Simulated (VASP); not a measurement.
# Sc (R-3) in VASP: a series of runs

The runs below take Sc through single point, with PBE.

Everything below comes from runs of VASP 6.6.1. Logs are shortened: lines on timing, memory, paths and dates and some standing lists are left out, and cuts for length are marked.

## 1. The cell of the first run

It takes space group R-3 (No. 148, trigonal). The conventional cell has a = 11.139 Å, b = 11.139 Å, c = 4.371 Å, α = 90.00°, β = 90.00°, γ = 120.00°. Within 2.8 Å of Sc (site symmetry 1) lie 2 Sc at 2.14 Å.

## 2. Single point, PBE

INCAR

```
SYSTEM = Sc
PREC     = Accurate       ! precision mode
ENCUT    = 520            ! plane-wave cutoff, eV
EDIFF    = 1E-6           ! SCF threshold, eV
ISMEAR   = 0              ! smearing method
SIGMA    = 0.1            ! smearing width, eV
LREAL    = .FALSE.        ! projectors in reciprocal space
LASPH    = .TRUE.         ! aspherical terms in the spheres
NELM     = 80             ! most SCF steps
ALGO     = Fast           ! electronic algorithm
ISIF     = 2              ! what is computed and relaxed
LWAVE    = .FALSE.        ! write WAVECAR
LCHARG   = .FALSE.        ! write CHGCAR
GGA      = PE             ! functional
NBANDS   = 42             ! bands
```

KPOINTS

```
regular mesh
0
G
  6 6 6
  0 0 0
```

POSCAR

```
Sc
1.0
    5.5694696966      3.2155348285      1.4571151958
   -5.5694696966      3.2155348285      1.4571151958
    0.0000000000     -6.4310696571      1.4571151958
Sc
6
Direct
    0.5845000000      0.3510000000      0.2465000000
    0.2465000000      0.5845000000      0.3510000000
    0.3510000000      0.2465000000      0.5845000000
    0.4155000000      0.6490000000      0.7535000000
    0.7535000000      0.4155000000      0.6490000000
    0.6490000000      0.7535000000      0.4155000000
```

Potentials or basis: VASP PAW PBE potentials, release 64 (Sc_sv).

Launch:

```console
$ cat potpaw_PBE.64/Sc_sv/POTCAR > POTCAR
$ mpirun -np 1 vasp_std > vasp.out
```

OUTCAR:

```text
SYSTEM = Sc
   PREC = Accurate
   ENCUT = 520
   EDIFF = 1E-6
   ISMEAR = 0
   LREAL = .FALSE.
   LASPH = .TRUE.
   NELM = 80
   ISIF = 2
   GGA = PE

 ion  position               nearest neighbor table
   1  0.584  0.351  0.246-   6 2.14   5 2.14   3 3.34   2 3.34
   2  0.246  0.584  0.351-   6 2.14   4 2.14   3 3.34   1 3.34
   3  0.351  0.246  0.584-   5 2.14   4 2.14   1 3.34   2 3.34
   4  0.416  0.649  0.754-   3 2.14   2 2.14   6 3.34   5 3.34
   5  0.754  0.416  0.649-   3 2.14   1 2.14   6 3.34   4 3.34
   6  0.649  0.754  0.416-   2 2.14   1 2.14   4 3.34   5 3.34

  LATTYP: Found a trigonal (rhomboedric) cell.
 ALAT       =     6.5940762529
 COS(alpha) =    -0.4267561603

  Lattice vectors:

 A1 = (   5.5694696966,   3.2155348285,   1.4571151958)
 A2 = (  -5.5694696966,   3.2155348285,   1.4571151958)
 A3 = (   0.0000000000,  -6.4310696571,   1.4571151958)

Analysis of symmetry for initial positions (statically):
=====================================================================
 Subroutine PRICEL returns:
 Original cell was already a primitive cell.

 Routine SETGRP: Setting up the symmetry group for a
 trigonal (rhombohedral) supercell.

 Subroutine GETGRP returns: Found  6 space group operations
 (whereof  6 operations were pure point group operations)
 out of a pool of 12 trial point group operations.

The static configuration has the point symmetry S_6 .

Analysis of symmetry for dynamics (positions and initial velocities):
=====================================================================
 Subroutine PRICEL returns:
 Original cell was already a primitive cell.

 Routine SETGRP: Setting up the symmetry group for a
 trigonal (rhombohedral) supercell.

 Subroutine GETGRP returns: Found  6 space group operations
 (whereof  6 operations were pure point group operations)
 out of a pool of 12 trial point group operations.

The dynamic configuration has the point symmetry S_6 .

 Subroutine INISYM returns: Found  6 space group operations
 (whereof  6 operations are pure point group operations),
 and found     1 'primitive' translations

----------------------------------------------------------------------------------------

                                     Primitive cell

  volume of cell :     156.5713

  direct lattice vectors                    reciprocal lattice vectors
     5.569469697  3.215534829  1.457115196     0.089775154  0.051831709  0.228762513
    -5.569469697  3.215534829  1.457115196    -0.089775154  0.051831709  0.228762513
     0.000000000 -6.431069657  1.457115196     0.000000000 -0.103663419  0.228762513

  length of vectors
     6.594076253  6.594076253  6.594076253     0.251154119  0.251154119  0.251154119

  position of ions in fractional coordinates (direct lattice)
     0.584500000  0.351000000  0.246500000
     0.246500000  0.584500000  0.351000000
     0.351000000  0.246500000  0.584500000
     0.415500000  0.649000000  0.753500000
     0.753500000  0.415500000  0.649000000
     0.649000000  0.753500000  0.415500000

  ion indices of the primitive-cell ions
   primitive index   ion index
                 1           1
                 2           2
                 3           3
                 4           4
                 5           5
                 6           6

----------------------------------------------------------------------------------------

 KPOINTS: regular mesh

Automatic generation of k-mesh.
 Grid dimensions read from file:
 generate k-points for:    6    6    6

 Generating k-lattice:

  Cartesian coordinates                     Fractional coordinates (reciprocal lattice)
     0.014962526  0.008638618  0.038127085     0.166666667 -0.000000000  0.000000000
    -0.014962526  0.008638618  0.038127085    -0.000000000  0.166666667  0.000000000
     0.000000000 -0.017277236  0.038127085     0.000000000  0.000000000  0.166666667

  Length of vectors
     0.041859020  0.041859020  0.041859020

  Shift w.r.t. Gamma in fractional coordinates (k-lattice)
     0.000000000  0.000000000  0.000000000

 Subroutine IBZKPT returns following result:
 ===========================================

 Found     40 irreducible k-points:

 Following reciprocal coordinates:
            Coordinates               Weight
  0.000000  0.000000  0.000000      1.000000
  0.166667  0.000000  0.000000      6.000000
  0.333333 -0.000000  0.000000      6.000000
  0.500000 -0.000000  0.000000      3.000000
  0.166667  0.166667  0.000000      6.000000
  0.333333  0.166667 -0.000000      6.000000
[... 16 lines left out ...]
  0.333333  0.333333  0.166667      6.000000
  0.500000  0.333333  0.166667      6.000000
 [... further k-points ...]
   k-points           NKPTS =     40   k-points in BZ     NKDIM =     40   number of bands    NBANDS=     42
   number of dos      NEDOS =    301   number of ions     NIONS =      6
   total plane-waves  NPLWV = 125000
   dimension x,y,z NGX =    50 NGY =   50 NGZ =   50
   dimension x,y,z NGXF=   100 NGYF=  100 NGZF=  100
   ions per type =               6
   NGX,Y,Z   is equivalent  to a cutoff of  12.61, 12.61, 12.61 a.u.
   NGXF,Y,Z  is equivalent  to a cutoff of  25.21, 25.21, 25.21 a.u.
 SYSTEM =  Sc
   PREC   = accura    normal or accurate (medium, high low for compatibility)
   ISTART =      0    job   : 0-new  1-cont  2-samecut
   ICHARG =      2    charge: 1-file 2-atom 10-const
   ISPIN  =      1    spin polarized calculation?
   LNONCOLLINEAR =      F non collinear calculations
   LSORBIT =      F    spin-orbit coupling
   LASPH  =      T    aspherical Exc in radial PAW
   ENCUT  =  520.0 eV  38.22 Ry    6.18 a.u.  12.26 12.26 12.26*2*pi/ulx,y,z
   NELM   =     80;   NELMIN=  2; NELMDL= -5     # of ELM steps
   EDIFF  = 0.1E-05   stopping-criterion for ELM
   LREAL  =      F    real-space projection
   EDIFFG = 0.1E-04   stopping-criterion for IOM
   NSW    =      0    number of steps for IOM
   IBRION =     -1    ionic relax: 0-MD 1-quasi-New 2-CG
   NFREE  =      0    steps in history (QN), initial steepest desc. (CG)
   ISIF   =      2    stress and relaxation
   ISYM   =      2    0-nonsym 1-usesym 2-fastsym
   POTIM  = 0.5000    time-step for ionic-motion
   TEBEG  =    0.0;   TEEND  =   0.0 temperature during run
   PSTRESS=    0.0 pullay stress
   NELECT =      66.0000    total number of electrons
   NUPDOWN=      -1.0000    fix difference up-down
   EMIN   =  10.00;   EMAX   =-10.00  energy-range for DOS
   EFERMI =   0.00;   METHOD = LEGACY
   ISMEAR =     0;   SIGMA  =   0.10  broadening in eV -4-tet -1-fermi 0-gaus
   EFERMI_NEDOS =   21; number of points for ismear=-14 and -15
   IALGO  =     68    algorithm
   IMIX   =      4    mixing-type and parameters
     AMIX     =   0.40;   BMIX     =  1.00
     AMIX_MAG =   1.60;   BMIX_MAG =  1.00
  volume/ion in A,a.u.               =      26.10       176.10
  Fermi-wavevector in a.u.,A,eV,Ry     =   1.227492  2.319624 20.500403  1.506737
  Thomas-Fermi vector in A             =   2.362453
   LORBIT       =      0    0 simple, 1 ext, 2 COOP (PROOUT), +10 PAW based schemes
   GGA     = PE    functional components
   LHFCALC =     F    Hartree Fock is set to
   AEXX    =    0.0000 exact exchange contribution
   IVDW    =     0    specifies the selected vdW correction
   LEPSILON=     F    determine dielectric tensor
   LRPA    =     F    only Hartree local field effects (RPA)
 non-spin polarized calculation
 RMM-DIIS sequential band-by-band and
 Gauss-broadening in eV      SIGMA  =   0.10
  energy-cutoff  :      520.00
  volume of cell :      156.57
 maximum number of plane-waves:      4232
 NGX is ok and might be reduce to    50

 number of electron      66.0000000 magnetization

 Free energy of the ion-electron system (eV)
  ---------------------------------------------------
  ext. energy  EPLUGINS =         0.00000000
  ---------------------------------------------------
  free energy    TOTEN  =       -26.58517884 eV

  energy without entropy =      -26.55974978  energy(sigma->0) =      -26.57246431

 E-fermi :   2.6831     XC(G=0):  -9.2697

 val. band max:        2.6764671044   @ k =   0.5000   0.5000   0.0000
 cond. band min:       2.7002952291   @ k =  -0.3333   0.0000  -0.1667
 fundamental gap:      0.0238281247
 Fermi energy:         2.6830744161

 k-point     1 :       0.0000    0.0000    0.0000
  band No.  band energies     occupation
      1     -46.8339      2.00000
      2     -46.4739      2.00000
      3     -46.4739      2.00000
      4     -45.7630      2.00000
      5     -45.7630      2.00000
      6     -45.3963      2.00000
[... 34 lines left out ...]
     41       4.5447      0.00000
     42       4.7186      0.00000

 k-point     2 :       0.1667    0.0000    0.0000
  band No.  band energies     occupation
      1     -46.8325      2.00000
      2     -46.4748      2.00000
      3     -46.4740      2.00000
      4     -45.7634      2.00000
      5     -45.7622      2.00000
      6     -45.3966      2.00000
[... 34 lines left out ...]
     41       4.6916      0.00000
     42       4.9145      0.00000

 k-point     3 :       0.3333   -0.0000    0.0000
  band No.  band energies     occupation
      1     -46.8296      2.00000
      2     -46.4768      2.00000
      3     -46.4743      2.00000
      4     -45.7641      2.00000
      5     -45.7607      2.00000
      6     -45.3973      2.00000
[... 34 lines left out ...]
     41       4.6984      0.00000
     42       5.1726      0.00000

 k-point     4 :       0.5000   -0.0000    0.0000
  band No.  band energies     occupation
      1     -46.8282      2.00000
      2     -46.4778      2.00000
      3     -46.4744      2.00000
      4     -45.7645      2.00000
      5     -45.7599      2.00000
      6     -45.3976      2.00000
[... 844 lines left out ...]
     41       4.6291      0.00000
     42       5.0793      0.00000

 k-point    23 :       0.3333    0.3333    0.1667
  band No.  band energies     occupation
      1     -46.8270      2.00000
      2     -46.4799      2.00000
      3     -46.4773      2.00000
      4     -45.7626      2.00000
      5     -45.7607      2.00000
      6     -45.3960      2.00000
[... 34 lines left out ...]
     41       4.9045      0.00000
     42       5.0497      0.00000

 k-point    24 :       0.5000    0.3333    0.1667
  band No.  band energies     occupation
      1     -46.8275      2.00000
      2     -46.4805      2.00000
      3     -46.4766      2.00000
      4     -45.7637      2.00000
      5     -45.7610      2.00000
      6     -45.3946      2.00000
[... 34 lines left out ...]
     41       4.8478      0.00000
     42       5.0411      0.00000

 [... further k-points ...]

------------------------ aborting loop because EDIFF is reached ----------------------------------------

  FORCE on cell =-STRESS in cart. coord.  units (eV):
  Direction    XX          YY          ZZ          XY          YZ          ZX
  --------------------------------------------------------------------------------------
  -------------------------------------------------------------------------------------
  Total        8.0365280      8.0365280     -3.2130281     -0.0000002      0.0000000      0.0000000
  in kB       82.2369209     82.2369209    -32.8785692     -0.0000024      0.0000000      0.0000000
  external PRESSURE =      43.8650908 kB  Pullay stress =       0.0000000 kB

 VOLUME and BASIS-vectors are now :
 -----------------------------------------------------------------------------
  energy-cutoff  :      520.00
  volume of cell :      156.57
      direct lattice vectors                 reciprocal lattice vectors
     5.569469697  3.215534829  1.457115196     0.089775154  0.051831709  0.228762513
    -5.569469697  3.215534829  1.457115196    -0.089775154  0.051831709  0.228762513
     0.000000000 -6.431069657  1.457115196     0.000000000 -0.103663419  0.228762513

 POSITION                                       TOTAL-FORCE (eV/Angst)
 -----------------------------------------------------------------------------------
      1.30047      1.42287      1.72231         1.925120      2.269851     -3.032109
     -1.88248      0.41480      1.72231        -2.928308      0.532277     -3.032109
      0.58201     -1.83768      1.72231         1.003188     -2.802128     -3.032109
     -1.30047     -1.42287      2.64904        -1.925120     -2.269851      3.032109
      1.88248     -0.41480      2.64904         2.928308     -0.532277      3.032109
     -0.58201      1.83768      2.64904        -1.003188      2.802128      3.032109
 -----------------------------------------------------------------------------------
    total drift:                               -0.000000     -0.000000      0.000000

  FREE ENERGIE OF THE ION-ELECTRON SYSTEM (eV)
  ---------------------------------------------------
  free  energy   TOTEN  =       -26.5851788396 eV

  energy  without entropy=      -26.5597497847  energy(sigma->0) =      -26.57246431
```

It took 5.4 min on 1 thread of Intel Xeon 6975P-C (Granite Rapids), shared host; peak memory 0.43 GiB.

What came out:

```
Free energy            : -26.5852 eV
Pressure               : 4.4 GPa
Largest force          : 4.249 eV/Å
Band gap on the k mesh : zero (bands 33 and 34 overlap by 0.23 eV)
```

Forces on the atoms (eV/Å):
```
Sc   1.925  2.270 -3.032
Sc  -2.928  0.532 -3.032
Sc   1.003 -2.802 -3.032
Sc  -1.925 -2.270  3.032
Sc   2.928 -0.532  3.032
Sc  -1.003  2.802  3.032
```

Caveat: the stress differs along the axes, from -3 to 8 GPa; forces of over 1 eV/Å act on the atoms, so gaps and moduli don't describe the material at rest.

(Continued in part 2 of 3.)

The gap in the log of VASP goes by the Fermi energy; the results here count the filled bands.